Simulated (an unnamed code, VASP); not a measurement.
Given: the input of a run of VASP 6.6.1 on Ni.

The input POSCAR:

```
Ni
1.0
    2.4802374197      0.0000000000      0.0000000000
   -1.2401187098      2.1479486129      0.0000000000
    0.0000000000      0.0000000000      4.1264032895
Ni
2
Direct
    0.6666666667      0.3333333333      0.7500000000
    0.3333333333      0.6666666667      0.2500000000
```

INCAR.step1

```
  PREC = Accurate
  ENCUT = 520
  EDIFF = 1E-5
  ISMEAR = -1
  SIGMA = 0.05
  LREAL = False
  LASPH = True
  NELM = 150
  ALGO = Normal
  ISIF = 2
  LWAVE = True
  LCHARG = False
  ISPIN = 2
  MAGMOM = 1 1
  LORBIT = 11
  LMAXMIX = 4
  GGA = PE
  NBANDS = 21
  KPAR = 4
```

The input INCAR.step2:

```
  PREC = Accurate
  ENCUT = 520
  EDIFF = 1E-6
  ISMEAR = -1
  SIGMA = 0.05
  LREAL = False
  LASPH = True
  NELM = 150
  ALGO = Normal
  ISIF = 2
  LWAVE = False
  LCHARG = False
  ISPIN = 2
  MAGMOM = 1 1
  LORBIT = 11
  LMAXMIX = 4
  GGA = PE
  LHFCALC = True
  AEXX = 0.25
  PRECFOCK = Normal
  ISTART = 1
  NBANDS = 21
  KPAR = 4
```

Contents of KPOINTS:

```
Automatic mesh
0
Gamma
  6 6 4
```

Potentials or basis: VASP PAW PBE potentials, release 64 (Ni).

Command:

```bash
$ cat potpaw_PBE.64/Ni/POTCAR > POTCAR
$ cp INCAR.step1 INCAR
$ mpirun -np 4 vasp_std > vasp.out
$ cp INCAR.step2 INCAR
$ mpirun -np 4 vasp_std > vasp.out
```

Q: Translate it to the unnamed code. Potentials there: unnamed-code PAW.

A: As run (the cutoff follows the program's own potentials):

File input.yaml:

```yaml
crystal:
  lattice:
    - [2.4802374197, 0.0, 0.0]
    - [-1.2401187098, 2.1479486129, 0.0]
    - [0.0, 0.0, 4.1264032895]
  atoms:
    - { symbol: Ni, position: [0.6666666667, 0.3333333333, 0.75], spin: 1.0 }
    - { symbol: Ni, position: [0.3333333333, 0.6666666667, 0.25], spin: 1.0 }
hamiltonian:
  xc: pbe0
  pseudopotentials: { kind: paw }
magnetization:
  spin_polarized: true
kpoints:
  mp_grid: { grid: [6, 6, 4] }
scf:
  occupations: { method: fermi_dirac, width: 0.05 }
output:
  forces: true
  stress: true
  eigenvalues: true
```

Potentials or basis: unnamed-code PAW.

Run with:

```bash
$ dft run input.yaml --threads 2 --pin off --max-ram 5632MiB --backend cpu --events-out ev --progress --plain --runs-dir out
```

Both were run:

|  | VASP | unnamed code | unnamed code less VASP |
| --- | --- | --- | --- |
| gap on the k mesh at the Fermi level (eV) | none | none | - |
| pressure (GPa) | -7.4 | -7.1 | +0.29 |
| traceless stress, the component that is largest in VASP (GPa) | -3.41 | -1.47 | +1.938 |
| net moment per atom (μB) | 0.72 | 0.76 | +0.048 |
| size of the moment on the site where the two differ most (μB) | 0.76 | 0.88 | +0.121 |

Site moments also hang on the region over which each program counts them. A gap of «none» marks a metal or a gap that the smearing closes. VASP's potentials hold 20 valence electrons a cell and the unnamed code's 36, so a difference there can come from the potentials and not from the codes.

The k mesh is coarse, so the values compare programs but aren't converged. Noted on the unnamed code's run: the magnetic or orbital state may not be the lowest.

Cost of the runs:

|  | VASP | unnamed code |
| --- | --- | --- |
| wall time | not given | 49 s |
| run on | 4 cores (one MPI rank each) | 2 threads |
| processor | virtual AMD Turin | Arm Neoverse V1 |
| launch command | `mpirun -np 4 vasp_std > vasp.out` | `dft run input.yaml --threads 2 --pin off --max-ram 5632MiB --backend cpu --events-out ev --progress --plain --runs-dir out` |

Each run was timed once on a host shared with other jobs, which can slow it. A time includes anything else that the run computed. The unnamed code was a development build. These times show the scale of the cost.
